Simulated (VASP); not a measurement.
# MnO2 (C2/m) in VASP: single point with PBEsol+U

Aim: the single point of MnO2 with PBEsol+U.

All numbers are computed with VASP 6.6.1; they aren't measurements. Logs are shortened: lines on timing, memory, paths and dates and some standing lists are left out, and cuts for length are marked.

### 1 The cell of the first run

It takes space group C2/m (No. 12, monoclinic). The conventional cell has a = 13.700 Å, b = 2.867 Å, c = 4.460 Å, α = 90.00°, β = 90.50°, γ = 90.00°. Mn (site symmetry 2/m) has 6 O at 1.90 to 1.91 Å within 2.5 Å. Within 2.5 Å of Mn (site symmetry m) lie 6 O at 1.91 to 1.93 Å. Within 2.9 Å of O (site symmetry m) lie 3 Mn at 1.91 Å and 12 O at 2.53 to 2.87 Å. Within 2.9 Å of O (site symmetry m) lie 3 Mn at 1.90 to 1.91 Å and 12 O at 2.56 to 2.87 Å. O (site symmetry m) has 3 Mn at 1.93 Å and 12 O at 2.56 to 2.98 Å within 3.0 Å.

### 2 Single point, PBEsol+U, collinear spin, ferromagnetic start

File INCAR:

```
SYSTEM = MnO2
ALGO = Normal
EDIFF = 1E-6
ENCUT = 520
GGA = PS
ISIF = 2
ISMEAR = 0
ISPIN = 2
LASPH = .True.
LCHARG = .False.
LDAU = .True.
LDAUJ = 0 0
LDAUL = 2 -1
LDAUPRINT = 1
LDAUTYPE = 2
LDAUU = 4 0
LMAXMIX = 4
LORBIT = 11
LREAL = .False.
LWAVE = .False.
MAGMOM = 0.75 0.75 0.75 0 0 0 0 0 0
NBANDS = 52
NELM = 150
NUPDOWN = 2.25
PREC = Accurate
SIGMA = 0.05
```

File KPOINTS:

```
k-points
0
Gamma
  7 7 4
  0 0 0
```

File POSCAR:

```
MnO2
1.0
    6.8500005600     -1.4335001200      0.0000000000
    6.8500005600      1.4335001200      0.0000000000
   -0.0389200000      0.0000000000      4.4598303700
Mn O
3 6
Direct
    0.0000000000      0.0000000000      0.0000000000
    0.6610000000      0.6610000000      0.5060000000
    0.3390000000      0.3390000000      0.4940000000
    0.4465000000      0.4465000000      0.7680000000
    0.5535000000      0.5535000000      0.2320000000
    0.8905000000      0.8905000000      0.2600000000
    0.1095000000      0.1095000000      0.7400000000
    0.7830000000      0.7830000000      0.7260000000
    0.2170000000      0.2170000000      0.2740000000
```

Potentials or basis: VASP PAW PBE potentials, release 64 (Mn_pv, O).

On the command line:

```
$ cat potpaw_PBE.64/Mn_pv/POTCAR potpaw_PBE.64/O/POTCAR > POTCAR
$ mpirun -np 1 vasp_std > vasp.out
```

OUTCAR:

```text
SYSTEM = MnO2
   EDIFF = 1E-6
   ENCUT = 520
   GGA = PS
   ISIF = 2
   ISMEAR = 0
   ISPIN = 2
   LASPH = .True.
   LORBIT = 11
   LREAL = .False.
   NELM = 150
   NUPDOWN = 2.25
   PREC = Accurate

 ion  position               nearest neighbor table
   1  0.000  0.000  0.000-   6 1.90   7 1.90   5 1.91   5 1.91   4 1.91   4 1.91
   2  0.661  0.661  0.506-   5 1.91   7 1.91   7 1.91   8 1.93   9 1.93   9 1.93   3 2.83   3 2.83

   3  0.339  0.339  0.494-   4 1.91   6 1.91   6 1.91   9 1.93   8 1.93   8 1.93   2 2.83   2 2.83

   4  0.447  0.447  0.768-   3 1.91   1 1.91   1 1.91
   5  0.553  0.553  0.232-   2 1.91   1 1.91   1 1.91
   6  0.891  0.891  0.260-   1 1.90   3 1.91   3 1.91
   7  0.109  0.109  0.740-   1 1.90   2 1.91   2 1.91
   8  0.783  0.783  0.726-   2 1.93   3 1.93   3 1.93
   9  0.217  0.217  0.274-   3 1.93   2 1.93   2 1.93

  LATTYP: Found a base centered monoclinic cell.
 ALAT       =    13.7000011200
 B/A-ratio  =     0.2092700734
 C/A-ratio  =     0.3255474325
 COS(beta)  =    -0.0087264570

  Lattice vectors:

 A1 = (   6.8500005600,  -1.4335001200,   0.0000000000)
 A2 = (   6.8500005600,   1.4335001200,   0.0000000000)
 A3 = (  -0.0389200000,   0.0000000000,   4.4598303700)

Analysis of symmetry for initial positions (statically):
=====================================================================
 Subroutine PRICEL returns:
 Original cell was already a primitive cell.

 Routine SETGRP: Setting up the symmetry group for a
 base centered monoclinic supercell.

 Subroutine GETGRP returns: Found  4 space group operations
 (whereof  4 operations were pure point group operations)
 out of a pool of  4 trial point group operations.

The static configuration has the point symmetry C_2h.

Analysis of symmetry for dynamics (positions and initial velocities):
=====================================================================
 Subroutine PRICEL returns:
 Original cell was already a primitive cell.

 Routine SETGRP: Setting up the symmetry group for a
 base centered monoclinic supercell.

 Subroutine GETGRP returns: Found  4 space group operations
 (whereof  4 operations were pure point group operations)
 out of a pool of  4 trial point group operations.
[... 268 lines left out ...]
  o =  0.9515  v = -0.7936 -0.6084 -0.0000 -0.0000 -0.0000  0.0000  0.0000  0.0000  0.0000  0.0000      0.0000  0.0000  0.0000  0.0000  0.0000  0.0000  0.0000  0.0000  0.0000  0.0000
  o =  0.9554  v =  0.0000  0.0000  0.0000  0.0000  0.0000  0.0000 -0.0000  0.3796 -0.5405  0.7508      0.0000  0.0000  0.0000  0.0000  0.0000  0.0000  0.0000  0.0000  0.0000  0.0000

 number of electron      75.0000003 magnetization       2.2500003

 Free energy of the ion-electron system (eV)
  ---------------------------------------------------
  ext. energy  EPLUGINS =         0.00000000
  ---------------------------------------------------
  free energy    TOTEN  =       -63.86280542 eV

  energy without entropy =      -63.85629854  energy(sigma->0) =      -63.85955198

 E-fermi :   3.7719     XC(G=0): -11.9836

 val. band max:        5.3255981991   @ k =   0.1429  -0.0000   0.5000
 cond. band min:       3.7925606504   @ k =   0.4286   0.2857   0.0000
 fundamental gap:     -1.5330375487
 Fermi energy:         5.3308560385

 spin component 1

 k-point     1 :       0.0000    0.0000    0.0000
  band No.  band energies     occupation
      1     -45.8947      1.00000
      2     -45.8913      1.00000
      3     -45.6371      1.00000
      4     -44.4231      1.00000
      5     -44.3737      1.00000
      6     -44.3258      1.00000
[... 2489 lines left out ...]
     48       9.5798      0.00000
     49      12.9655      0.00000

 [... further k-points ...]

 [bands above 49 left out]

------------------------ aborting loop because EDIFF is reached ----------------------------------------

  FORCE on cell =-STRESS in cart. coord.  units (eV):
  Direction    XX          YY          ZZ          XY          YZ          ZX
  --------------------------------------------------------------------------------------
  -------------------------------------------------------------------------------------
  Total        0.4923804     -3.6593156     -4.1157230      0.0000000      0.0000000     -2.9908873
  in kB        9.0068868    -66.9381597    -75.2870085      0.0000000      0.0000000    -54.7109116
  external PRESSURE =     -44.4060938 kB  Pullay stress =       0.0000000 kB

 VOLUME and BASIS-vectors are now :
 -----------------------------------------------------------------------------
  energy-cutoff  :      520.00
  volume of cell :       87.59
      direct lattice vectors                 reciprocal lattice vectors
     6.850000560 -1.433500120  0.000000000     0.072992695 -0.348796622  0.000636992
     6.850000560  1.433500120  0.000000000     0.072992695  0.348796622  0.000636992
    -0.038920000  0.000000000  4.459830370     0.000000000  0.000000000  0.224223775

 POSITION                                       TOTAL-FORCE (eV/Angst)
 -----------------------------------------------------------------------------------
      0.00000      0.00000      0.00000        -0.000000      0.000000     -0.000000
      9.03601      0.00000      2.25667        -1.196567      0.000000      0.047528
      4.62507      0.00000      2.20316         1.196567      0.000000     -0.047528
      6.08716      0.00000      3.42515        -0.481897      0.000000     -0.226877
      7.57392      0.00000      1.03468         0.481897      0.000000      0.226877
     12.18973      0.00000      1.15956        -1.333150      0.000000      1.354987
      1.47135      0.00000      3.30027         1.333150      0.000000     -1.354987
     10.69884      0.00000      3.23784        -0.701706      0.000000     -1.295778
      2.96224      0.00000      1.22199         0.701706      0.000000      1.295778
 -----------------------------------------------------------------------------------
    total drift:                                0.000000      0.000000      0.000000

  FREE ENERGIE OF THE ION-ELECTRON SYSTEM (eV)
  ---------------------------------------------------
  free  energy   TOTEN  =       -63.8628054167 eV

  energy  without entropy=      -63.8562985388  energy(sigma->0) =      -63.85955198

 total charge

# of ion       s       p       d       tot
------------------------------------------
    1        0.347   6.450   4.866  11.664
    2        0.348   6.451   4.884  11.682
    3        0.348   6.451   4.884  11.682
    4        1.565   3.434   0.000   4.999
    5        1.565   3.434   0.000   4.999
    6        1.569   3.413   0.000   4.982
    7        1.569   3.413   0.000   4.982
    8        1.582   3.363   0.000   4.946
    9        1.582   3.363   0.000   4.946
--------------------------------------------------
tot         10.475  39.772  14.634  64.881

 magnetization (x)

# of ion       s       p       d       tot
------------------------------------------
    1        0.018   0.031   3.289   3.338
    2       -0.007  -0.010  -0.823  -0.840
    3       -0.007  -0.010  -0.823  -0.840
    4        0.002   0.038   0.000   0.040
    5        0.002   0.038   0.000   0.040
    6        0.005   0.106   0.000   0.111
    7        0.005   0.106   0.000   0.111
    8        0.001   0.077   0.000   0.078
    9        0.001   0.077   0.000   0.078
--------------------------------------------------
tot          0.021   0.452   1.642   2.115
```

OSZICAR:

```text
N       E                     dE             d eps       ncg     rms          rms(c)
DAV:   1     0.101814890203E+04    0.10181E+04   -0.40225E+04 12800   0.172E+03
DAV:   2     0.340062042001E+02   -0.98414E+03   -0.89552E+03 13336   0.515E+02
DAV:   3    -0.783710707051E+02   -0.11238E+03   -0.10783E+03 13320   0.184E+02
[... 21 lines left out ...]
DAV:  25    -0.638627910549E+02   -0.29009E-04   -0.70370E-05 15044   0.674E-02    0.387E-02
DAV:  26    -0.638628020954E+02   -0.11041E-04   -0.24529E-05 13608   0.435E-02    0.228E-02
DAV:  27    -0.638628010570E+02    0.10384E-05   -0.76927E-06 13040   0.296E-02    0.129E-02
DAV:  28    -0.638628048878E+02   -0.38308E-05   -0.34434E-06 11452   0.174E-02    0.661E-03
DAV:  29    -0.638628054167E+02   -0.52890E-06   -0.48155E-07  6840   0.550E-03
   1 F= -.63862805E+02 E0= -.63859552E+02  d E =-.650688E-02  mag=     2.2500
```

stdout:

```text
POSCAR found type information on POSCAR MnO
 POSCAR found :  2 types and       9 ions
 scaLAPACK will be used
 -----------------------------------------------------------------------------
|                                                                             |
|                                                                             |
|     You enforced a specific xc type in the INCAR file but a different       |
|     I HOPE YOU KNOW WHAT YOU ARE DOING!                                     |
|                                                                             |
 -----------------------------------------------------------------------------

 LDA part: xc-table for (Slater+PW92), standard interpolation
 POSCAR, INCAR and KPOINTS ok, starting setup
 FFT: planning ... GRIDC
 FFT: planning ... GRID_SOFT
 FFT: planning ... GRID
 WAVECAR not read
 entering main loop
```

Run time: 80 min. Hardware: 1 thread of Oxide Virtual Turin-like, shared host; peak memory 0.6 GiB.

Results:

| Item | Value |
| --- | --- |
| Free energy | -63.8628 eV |
| Pressure | -4.4 GPa |
| Largest force | 1.901 eV/Å |
| Net moment | 2.25 μB per cell |
| Site moments | Mn +3.34, -0.84 (each value once); O +0.04, +0.11, +0.08 (each value once) μB |
| Valence electrons inside the program's atomic spheres | Mn 11.66, 11.68 (each value once); O 5.00, 4.98, 4.95 (each value once) |

Forces on the atoms (eV/Å):
```
Mn   0.000  0.000  0.000
Mn  -1.197  0.000  0.048
Mn   1.197  0.000 -0.048
O   -0.482  0.000 -0.227
O    0.482  0.000  0.227
O   -1.333  0.000  1.355
O    1.333  0.000 -1.355
O   -0.702  0.000 -1.296
O    0.702  0.000  1.296
```

Eigenvalues of the final occupation matrices:
```csv
site,spin,trace,eigenvalues
site 1 d,1,4.10,0.48 0.74 0.96 0.96 0.96
site 1 d,2,0.80,0.06 0.09 0.09 0.26 0.29
site 2 d,1,2.05,0.13 0.18 0.38 0.40 0.95
site 2 d,2,2.87,0.14 0.43 0.45 0.90 0.96
site 3 d,1,2.05,0.13 0.18 0.38 0.40 0.95
site 3 d,2,2.87,0.14 0.43 0.45 0.90 0.96
```

Caveat: the stress differs along the axes, from -8 to 1 GPa; the PAW data sets were made with another functional, which shifts forces and pressure a little; the total moment is fixed, so each spin has its own Fermi level and the state may be an excited one; the run started ferromagnetic, and an antiferromagnetic order may lie lower in energy.
